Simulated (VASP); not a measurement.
Crystal: B2O.

```
B O
1.0
     2.59015    0.00000    0.00000
    -1.29507    2.24313    0.00000
     0.00000    0.00000   11.57311
B O
4 2
Direct
  0.00000 0.00000 0.42379
  0.00000 0.00000 0.57621
  0.66667 0.33333 0.02307
  0.33333 0.66667 0.97693
  0.66667 0.33333 0.37539
  0.33333 0.66667 0.62461
```

```yaml
Program: VASP 6.6.1
Task: relaxation of shape and atoms at fixed volume
Functional: PBE
Potentials_or_basis: VASP PAW PBE potentials, release 64 (B, O)
Cutoff: 600 eV
k_mesh: 18 × 18 × 4
Occupations: gaussian, width 0.1 eV
Spin: no spin polarisation
```

At the start: pressure -4.0 GPa; volume 11.21 Å³/atom.

Task: How do energy, volume and symmetry change on relaxing?

Result: Over 16 steps the energy falls by 3.7 meV/atom; space group P-3m1 (No. 164, to 0.1 Å) before and after.

The path:
| step | energy change (eV) | largest force (eV/Å) | pressure (GPa) | volume (Å³) |
| --- | --- | --- | --- | --- |
| 1 | 0.0000 | 0.3522 | -4.03 | 67.24 |
| 2 | -0.0154 | 0.2318 | -2.17 | 67.24 |
| 3 | -0.0176 | 0.3261 | -1.16 | 67.24 |
| 4 | -0.0174 | 0.3661 | -0.13 | 67.24 |
| 5 | -0.0206 | 0.1002 | -0.66 | 67.24 |
| 6 | -0.0213 | 0.0287 | -0.52 | 67.24 |
| 7 | -0.0213 | 0.0260 | -0.49 | 67.24 |
| 8 | -0.0215 | 0.0254 | -0.47 | 67.24 |
| 9 | -0.0219 | 0.0564 | -0.37 | 67.24 |
| 10 | -0.0220 | 0.1399 | -0.21 | 67.24 |
| 11 | -0.0221 | 0.1006 | -0.30 | 67.24 |
| 12 | -0.0222 | 0.0884 | -0.29 | 67.24 |
| 13 | -0.0223 | 0.0528 | -0.28 | 67.24 |
| 14 | -0.0224 | 0.0237 | -0.25 | 67.24 |
| 15 | -0.0224 | 0.0101 | -0.27 | 67.24 |
| 16 | -0.0224 | 0.0094 | -0.27 | 67.24 |

Final structure:
```
B O
1.0
     2.57079    0.00000    0.00000
    -1.28540    2.22637    0.00000
     0.00000    0.00000   11.74804
B O
4 2
Cartesian
  0.0000 0.0000 5.0004
  0.0000 0.0000 6.7476
  1.2854 0.7421 0.2570
  0.0000 1.4842 11.4911
  1.2854 0.7421 4.4472
  0.0000 1.4842 7.3008
```

Caveat: this functional lacks dispersion, which binds layers or chains, so the pressure and a relaxed spacing across them are unreliable.

Timing: the PBE cell relaxation behind this (6 atoms in its input) needed 11 min of wall time on one MPI rank of AMD EPYC 9R45 (Zen 5). The command was `mpirun -np 1 vasp_std > vasp.out`. The host was shared with other jobs.
